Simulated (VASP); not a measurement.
# TaI3 (Pm-3m) in VASP: single point with PBE

Aim: the single point of TaI3 with PBE.

All numbers are computed with VASP 6.6.1; they aren't measurements. Logs are shortened: lines on timing, memory, paths and dates and some standing lists are left out, and cuts for length are marked.

### 1 The cell of the first run

It takes space group Pm-3m (No. 221, cubic). The conventional cell has a = 5.645 Å, b = 5.645 Å, c = 5.645 Å, α = 90.00°, β = 90.00°, γ = 90.00°. Ta (site symmetry m-3m) has 6 I at 2.82 Å within 3.7 Å. Within 3.7 Å of I (site symmetry 4/mmm) lie 2 Ta at 2.82 Å.

### 2 Single point, PBE, collinear spin (44.98 Å³/atom)

Input file INCAR:

```
SYSTEM = TaI3
PREC = Accurate ; ENCUT = 520
EDIFF = 1E-6 ; ISMEAR = 0
SIGMA = 0.05 ; LREAL = .FALSE.
LASPH = .TRUE. ; NELM = 150
ALGO = Normal ; ISIF = 2
LWAVE = .FALSE. ; LCHARG = .FALSE.
ISPIN = 2 ; MAGMOM = 0.96 -0.96 0 0 0 0 0 0
LORBIT = 11 ; LMAXMIX = 4
GGA = PE ; NBANDS = 46
```

Input file KPOINTS:

```
Automatic mesh
0
G
  6 6 3
  0 0 0
```

Input file POSCAR:

```
TaI3
1.0
    5.6452917423      0.0000000000      5.6452917424
    0.0000000000      5.6452917423      5.6452917424
   -0.0000000001     -0.0000000001     11.2905834847
Ta I
2 6
Direct
    0.0000000000      0.0000000000      0.0000000000
    0.0000000000      0.0000000000      0.5000000000
    0.5000000000      0.0000000000      0.7500000000
    0.0000000000      0.0000000000      0.2500000000
    0.0000000000      0.5000000000      0.7500000000
    0.5000000000      0.0000000000      0.2500000000
    0.0000000000      0.0000000000      0.7500000000
    0.0000000000      0.5000000000      0.2500000000
```

Potentials or basis: VASP PAW PBE potentials, release 64 (Ta_pv, I).

Started as:

```bash
cat potpaw_PBE.64/Ta_pv/POTCAR potpaw_PBE.64/I/POTCAR > POTCAR
mpirun -np 1 vasp_std > vasp.out
```

OUTCAR:

```text
SYSTEM = TaI3
   PREC = Accurate
   ENCUT = 520
   EDIFF = 1E-6
   ISMEAR = 0
   LREAL = .FALSE.
   LASPH = .TRUE.
   NELM = 150
   ISIF = 2
   ISPIN = 2
   LORBIT = 11
   GGA = PE

 ion  position               nearest neighbor table
   1  0.000  0.000  0.000-   3 2.82   4 2.82   5 2.82   7 2.82   8 2.82   6 2.82
   2  0.000  0.000  0.500-   4 2.82   6 2.82   7 2.82   8 2.82   5 2.82   3 2.82
   3  0.500  0.000  0.750-   2 2.82   1 2.82
   4  0.000  0.000  0.250-   1 2.82   2 2.82
   5  0.000  0.500  0.750-   2 2.82   1 2.82
   6  0.500  0.000  0.250-   1 2.82   2 2.82
   7  0.000  0.000  0.750-   1 2.82   2 2.82
   8  0.000  0.500  0.250-   1 2.82   2 2.82

  LATTYP: Found a face centered cubic cell.
 ALAT       =    11.2905834846

  Lattice vectors:

 A1 = (   5.6452917423,  -5.6452917423,   0.0000000000)
 A2 = (   5.6452917423,   0.0000000000,   5.6452917424)
 A3 = (  -0.0000000001,  -5.6452917424,   5.6452917423)

Analysis of symmetry for initial positions (statically):
=====================================================================
 Subroutine PRICEL returns following result:

  LATTYP: Found a simple cubic cell.
 ALAT       =     5.6452917424
[... 12 lines left out ...]
 Subroutine GETGRP returns: Found 48 space group operations
 (whereof 48 operations were pure point group operations)
 out of a pool of 48 trial point group operations.

The static configuration has the point symmetry O_h .

Analysis of symmetry for dynamics (positions and initial velocities):
=====================================================================
 Subroutine PRICEL returns following result:

  LATTYP: Found a simple cubic cell.
 ALAT       =     5.6452917424
[... 12 lines left out ...]
 Subroutine GETGRP returns: Found 48 space group operations
 (whereof 48 operations were pure point group operations)
 out of a pool of 48 trial point group operations.

The dynamic configuration has the point symmetry O_h .

Analysis of structural, dynamic, and magnetic symmetry:
=====================================================================
 Subroutine PRICEL returns following result:

  LATTYP: Found a simple cubic cell.
 ALAT       =     5.6452917424
[... 12 lines left out ...]
 Subroutine GETGRP returns: Found 48 space group operations
 (whereof 48 operations were pure point group operations)
 out of a pool of 48 trial point group operations.

The overall configuration has the point symmetry O_h .

 Subroutine INISYM returns: Found 48 space group operations
 (whereof 48 operations are pure point group operations),
 and found     2 'primitive' translations

----------------------------------------------------------------------------------------

                                     Primitive cell

  volume of cell :     179.9116

  direct lattice vectors                    reciprocal lattice vectors
    -0.000000000 -5.645291742 -0.000000000     0.000000000 -0.177138764 -0.000000000
     5.645291742  0.000000000  0.000000000     0.177138764 -0.000000000  0.000000000
    -0.000000000 -0.000000000  5.645291742    -0.000000000 -0.000000000  0.177138764

  length of vectors
     5.645291742  5.645291742  5.645291742     0.177138764  0.177138764  0.177138764

  position of ions in fractional coordinates (direct lattice)
     0.000000000  0.000000000  0.000000000
     0.000000000  0.500000000  0.000000000
     0.000000000  1.000000000  0.500000000
     0.500000000  1.000000000  0.000000000

  ion indices of the primitive-cell ions
   primitive index   ion index
                 1           1
                 2           3
                 3           4
                 4           5

----------------------------------------------------------------------------------------

 KPOINTS: Automatic mesh

Automatic generation of k-mesh.
 Grid dimensions read from file:
 generate k-points for:    6    6    3

 Generating k-lattice:

[... 29 lines left out ...]
   number of dos      NEDOS =    301   number of ions     NIONS =      8
   total plane-waves  NPLWV = 302400
   dimension x,y,z NGX =    60 NGY =   60 NGZ =   84
   dimension x,y,z NGXF=   120 NGYF=  120 NGZF=  168
   ions per type =               2   6
   NGX,Y,Z   is equivalent  to a cutoff of  12.49, 12.49, 12.37 a.u.
   NGXF,Y,Z  is equivalent  to a cutoff of  24.99, 24.99, 24.74 a.u.
 SYSTEM =  TaI3
   PREC   = accura    normal or accurate (medium, high low for compatibility)
   ISTART =      0    job   : 0-new  1-cont  2-samecut
   ICHARG =      2    charge: 1-file 2-atom 10-const
   ISPIN  =      2    spin polarized calculation?
   LNONCOLLINEAR =      F non collinear calculations
   LSORBIT =      F    spin-orbit coupling
   LASPH  =      T    aspherical Exc in radial PAW
   ENCUT  =  520.0 eV  38.22 Ry    6.18 a.u.  14.84 14.84 20.99*2*pi/ulx,y,z
   NELM   =    150;   NELMIN=  2; NELMDL= -5     # of ELM steps
   EDIFF  = 0.1E-05   stopping-criterion for ELM
   LREAL  =      F    real-space projection
   EDIFFG = 0.1E-04   stopping-criterion for IOM
   NSW    =      0    number of steps for IOM
   IBRION =     -1    ionic relax: 0-MD 1-quasi-New 2-CG
   NFREE  =      0    steps in history (QN), initial steepest desc. (CG)
   ISIF   =      2    stress and relaxation
   ISYM   =      2    0-nonsym 1-usesym 2-fastsym
   POTIM  = 0.5000    time-step for ionic-motion
   TEBEG  =    0.0;   TEEND  =   0.0 temperature during run
   PSTRESS=    0.0 pullay stress
   NELECT =      64.0000    total number of electrons
   NUPDOWN=      -1.0000    fix difference up-down
   EMIN   =  10.00;   EMAX   =-10.00  energy-range for DOS
   EFERMI =   0.00;   METHOD = LEGACY
   ISMEAR =     0;   SIGMA  =   0.05  broadening in eV -4-tet -1-fermi 0-gaus
   EFERMI_NEDOS =   21; number of points for ismear=-14 and -15
   IALGO  =     38    algorithm
   IMIX   =      4    mixing-type and parameters
     AMIX     =   0.40;   BMIX     =  1.00
     AMIX_MAG =   1.60;   BMIX_MAG =  1.00
  volume/ion in A,a.u.               =      44.98       303.53
  Fermi-wavevector in a.u.,A,eV,Ry     =   0.920672  1.739818 11.532809  0.847638
  Thomas-Fermi vector in A             =   2.046004
   LORBIT       =     11    0 simple, 1 ext, 2 COOP (PROOUT), +10 PAW based schemes
   GGA     = PE    functional components
   LHFCALC =     F    Hartree Fock is set to
   AEXX    =    0.0000 exact exchange contribution
   IVDW    =     0    specifies the selected vdW correction
   LEPSILON=     F    determine dielectric tensor
   LRPA    =     F    only Hartree local field effects (RPA)
 spin polarized calculation
 Gauss-broadening in eV      SIGMA  =   0.05
  energy-cutoff  :      520.00
  volume of cell :      359.82
 maximum number of plane-waves:      9721
 NGX is ok and might be reduce to    60

 number of electron      63.9999999 magnetization       0.0000000

 number of electron      63.9999999 magnetization      -0.0000000

 Free energy of the ion-electron system (eV)
  ---------------------------------------------------
  ext. energy  EPLUGINS =         0.00000000
  ---------------------------------------------------
  free energy    TOTEN  =       -32.39568940 eV

  energy without entropy =      -32.38212414  energy(sigma->0) =      -32.38890677

 E-fermi :   2.6265     XC(G=0):  -7.4140

 val. band max:        2.5946167654   @ k =   0.3333   0.1667   0.0000
 cond. band min:       2.6321263833   @ k =   0.5000   0.0000   0.3333
 fundamental gap:      0.0375096179
 Fermi energy:         2.6265416915

 spin component 1

 k-point     1 :       0.0000    0.0000    0.0000
  band No.  band energies     occupation
      1     -33.5327      1.00000
      2     -33.5327      1.00000
      3     -33.5326      1.00000
      4     -32.9077      1.00000
      5     -32.9077      1.00000
      6     -32.9077      1.00000
[... 459 lines left out ...]
     43       7.2780      0.00000
     44       7.3303      0.00000
 Fermi energy:         2.6265416915

 spin component 2

 k-point     1 :       0.0000    0.0000    0.0000
  band No.  band energies     occupation
      1     -33.5327      1.00000
      2     -33.5327      1.00000
      3     -33.5326      1.00000
      4     -32.9077      1.00000
      5     -32.9077      1.00000
      6     -32.9077      1.00000
[... 459 lines left out ...]
     43       7.2780      0.00000
     44       7.3303      0.00000
 [bands above 44 left out]

------------------------ aborting loop because EDIFF is reached ----------------------------------------

  FORCE on cell =-STRESS in cart. coord.  units (eV):
  Direction    XX          YY          ZZ          XY          YZ          ZX
  --------------------------------------------------------------------------------------
  -------------------------------------------------------------------------------------
  Total       -1.4711608     -1.4711608     -1.4711608     -0.0000000     -0.0000000     -0.0000000
  in kB       -6.5506073     -6.5506073     -6.5506073     -0.0000000     -0.0000000     -0.0000000
  external PRESSURE =      -6.5506073 kB  Pullay stress =       0.0000000 kB

 VOLUME and BASIS-vectors are now :
 -----------------------------------------------------------------------------
  energy-cutoff  :      520.00
  volume of cell :      359.82
      direct lattice vectors                 reciprocal lattice vectors
     5.645291742  0.000000000  5.645291742     0.177138764 -0.000000000  0.000000000
     0.000000000  5.645291742  5.645291742    -0.000000000  0.177138764  0.000000000
    -0.000000000 -0.000000000 11.290583485    -0.088569382 -0.088569382  0.088569382

 POSITION                                       TOTAL-FORCE (eV/Angst)
 -----------------------------------------------------------------------------------
      0.00000      0.00000      0.00000         0.000000      0.000000     -0.000000
     -0.00000     -0.00000      5.64529         0.000000     -0.000000     -0.000000
      2.82265     -0.00000     11.29058         0.000000      0.000000     -0.000000
     -0.00000     -0.00000      2.82265         0.000000     -0.000000     -0.000000
     -0.00000      2.82265     11.29058        -0.000000      0.000000     -0.000000
      2.82265     -0.00000      5.64529        -0.000000      0.000000      0.000000
     -0.00000     -0.00000      8.46794         0.000000      0.000000      0.000000
     -0.00000      2.82265      5.64529        -0.000000     -0.000000     -0.000000
 -----------------------------------------------------------------------------------
    total drift:                                0.000000     -0.000000      0.000000

  FREE ENERGIE OF THE ION-ELECTRON SYSTEM (eV)
  ---------------------------------------------------
  free  energy   TOTEN  =       -32.3956894043 eV

  energy  without entropy=      -32.3821241416  energy(sigma->0) =      -32.38890677

 total charge

# of ion       s       p       d       tot
------------------------------------------
    1        0.232   6.075   2.323   8.630
    2        0.232   6.075   2.323   8.630
    3        1.496   2.795   0.029   4.320
    4        1.496   2.795   0.029   4.320
    5        1.496   2.795   0.029   4.320
    6        1.496   2.795   0.029   4.320
    7        1.496   2.795   0.029   4.320
    8        1.496   2.795   0.029   4.320
--------------------------------------------------
tot          9.438  28.921   4.821  43.180

 magnetization (x)

# of ion       s       p       d       tot
------------------------------------------
    1        0.018   0.009   0.942   0.970
    2       -0.018  -0.009  -0.942  -0.970
    3        0.000   0.000   0.000   0.000
    4        0.000   0.000   0.000   0.000
    5        0.000   0.000   0.000   0.000
    6        0.000   0.000   0.000   0.000
    7        0.000   0.000   0.000   0.000
    8        0.000   0.000   0.000   0.000
--------------------------------------------------
tot          0.000   0.000   0.000   0.000
```

Run time: 15 min. Hardware: 1 thread of Intel Xeon (Emerald Rapids), shared host; peak memory 0.99 GiB.

What came out:

```
Free energy                                           : -32.3957 eV
Pressure                                              : -0.7 GPa
Band gap on the k mesh                                : zero (filled and empty bands overlap)
Net moment                                            : 0.00 μB per cell
Site moments                                          : Ta +0.97, -0.97; I +0.00 μB
Valence electrons inside the program's atomic spheres : Ta 8.63; I 4.32
```

Levels at points of the mesh, in eV from the Fermi level:
Spin up:
```
           k point  band 28  band 29  band 30  band 31  band 32  band 33  band 34  band 35  band 36  band 37
(0.00, 0.00, 0.00)    -1.49    -1.49    -1.49    -0.99    -0.99    -0.99     0.31     0.31     0.42     1.09
(0.50, 0.00, 0.00)    -2.24    -2.24    -1.50    -0.97     0.27     0.27     0.29     0.31     0.41     1.05
```
Spin down:
```csv
k point,band 28,band 29,band 30,band 31,band 32,band 33,band 34,band 35,band 36,band 37
"(0.00, 0.00, 0.00)",-1.49,-1.49,-1.49,-0.99,-0.99,-0.99,0.31,0.31,0.42,1.09
"(0.50, 0.00, 0.00)",-2.24,-2.24,-1.50,-0.97,0.27,0.27,0.29,0.31,0.41,1.05
```

Caveat: spin-orbit coupling is left out, which moves the levels of the heavy elements.

The gap in the log of VASP goes by the Fermi energy; the results here count the filled bands.